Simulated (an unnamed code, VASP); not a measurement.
**One calculation of C, two programs**

The input INCAR:

```
SYSTEM = C
  PREC = Accurate
  ENCUT = 600
  EDIFF = 1E-6
  ISMEAR = 0
  SIGMA = 0.1
  LREAL = .False.
  LASPH = .True.
  NELM = 100
  ALGO = Normal
  ISIF = 3
  LWAVE = .False.
  LCHARG = .False.
  GGA = PE
  IBRION = 2
  NSW = 90
  EDIFFG = -0.04
```

KPOINTS

```
Automatic mesh
0
Gamma
  6 6 6
  0 0 0
```

POSCAR

```
C
1.0
    3.3952408600      1.9602432300      0.7910295600
   -3.3952408600      1.9602432300      0.7910295600
    0.0000000000     -3.9204864500      0.7910295600
C
6
Direct
    0.8062090300      0.1851480000      0.8062090300
    0.1937909700      0.1937909700      0.8148520000
    0.1851480000      0.8062090300      0.8062090300
    0.8148520000      0.1937909700      0.1937909700
    0.8062090300      0.8062090300      0.1851480000
    0.1937909700      0.8148520000      0.1937909700
```

Input for the unnamed code:

```yaml
crystal:
  lattice:
    - [3.39524086, 1.96024323, 0.79102956]
    - [-3.39524086, 1.96024323, 0.79102956]
    - [0.0, -3.92048645, 0.79102956]
  atoms:
    - { symbol: C, position: [0.80620903, 0.185148, 0.80620903] }
    - { symbol: C, position: [0.19379097, 0.19379097, 0.814852] }
    - { symbol: C, position: [0.185148, 0.80620903, 0.80620903] }
    - { symbol: C, position: [0.814852, 0.19379097, 0.19379097] }
    - { symbol: C, position: [0.80620903, 0.80620903, 0.185148] }
    - { symbol: C, position: [0.19379097, 0.814852, 0.19379097] }
basis:
  ecutwfc: 420
kpoints:
  mp_grid: { grid: [6, 6, 6] }
hamiltonian:
  xc: pbe
scf:
  occupations: { method: gaussian, width: 0.1 }
  lower_state_search: "off"
output:
  forces: true
  stress: true
  eigenvalues: true
relax:
  adjacent_minimum: "off"
  f_tol: 0.04
  max_steps: 70
  cell: { stress_tol: 0.4 }
```

Alike in both runs: task relaxation of cell and atoms; functional PBE; k mesh 6 × 6 × 6; occupations gaussian, width 0.1 eV; no spin polarisation.

|  | VASP | unnamed code |
| --- | --- | --- |
| version | VASP 6.6.1 | unnamed code |
| potentials or method | VASP PAW PBE potentials, release 64 (C), cutoff 600 eV | scalar-relativistic, plane waves, PAW |
| valence electrons in the cell | 24 | 24 |

```csv
,VASP,unnamed code,unnamed code less VASP
"gap on the k mesh at the Fermi level, each at its own relaxed structure (eV)",none,none,-
relaxed volume (Å³/atom),6.08,6.07,-0.004
relaxed cell length with the largest relative difference (Å),4.162,4.160,-0.0025
```

A gap of «none» marks a metal or a gap that the smearing closes.

The k mesh is coarse, so the values compare programs but aren't converged. Noted on VASP's run: the volume moved by over 15 %.

How long it took:

|  | unnamed code | VASP |
| --- | --- | --- |
| wall time | 12 s | not given |
| run on | 1 thread | 1 core |
| processor | Arm Neoverse V2 | Intel Xeon 6975P-C (Granite Rapids) |
| launch command | `dft run input.yaml --threads 1 --pin off --max-ram 2560MiB --backend cpu --events-out ev --progress --plain --runs-dir out` | `mpirun -np 1 vasp_std > vasp.out` |

Each run was timed once on a host shared with other jobs, which can slow it. The unnamed code's time covers its whole relaxation, of 10 steps. The unnamed code was a development build.
